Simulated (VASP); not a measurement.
**HfS2: single point with PBE+D3(BJ)**

The system is HfS2, a slab with vacuum.

```
CELL_PARAMETERS angstrom
3.51289 0.00000 0.00000
-1.75645 3.04225 0.00000
0.00000 0.00000 23.78001
ATOMIC_POSITIONS crystal
Hf 0.00000 0.00000 0.25526
Hf 0.66667 0.33333 0.53280
S 0.33333 0.66667 0.32128
S 0.33333 0.66667 0.18923
S 0.33333 0.66667 0.59882
S 0.33333 0.66667 0.46678
```

```yaml
Program: VASP 6.6.1
Task: single point
Functional: PBE
Dispersion: D3(BJ)
Potentials_or_basis: VASP PAW PBE potentials, release 64 (Hf_pv, S)
Cutoff: 400 eV
k_mesh: 9 × 9 × 1
Occupations: gaussian, width 0.05 eV
Spin: no spin polarisation
Dipole_correction: yes
Further_INCAR_settings: ALGO = Normal; EDIFF = 1e-06; NBANDS = 31; NELMDL = -8
```

```json
{
 "Largest force": "0.117 eV/Å",
 "Band gap on the k mesh": "0.81 eV (least direct gap 1.14 eV)",
 "Dispersion energy per atom": "-0.271 eV"
}
```

Forces in eV/Å, atoms in the order of the input:
```
Hf   0.000  0.000  0.048
Hf   0.000  0.000 -0.048
S    0.000  0.000 -0.117
S    0.000  0.000  0.051
S    0.000  0.000 -0.051
S    0.000  0.000  0.117
```

Levels at points of the mesh, in eV from the valence-band top:
| k point | band 20 | band 21 | band 22 | band 23 | band 24 | band 25 |
| --- | --- | --- | --- | --- | --- | --- |
| (0.00, 0.00, 0.00) | -0.63 | -0.63 | -0.20 | 2.36 | 2.77 | 4.05 |

Wall time 91 s on 1 thread of Intel(R) Xeon(R) Processor (Emerald Rapids), on a shared host, peak memory 0.3 GiB.

Caveat: spin-orbit coupling is left out, which moves the levels of the heavy elements.
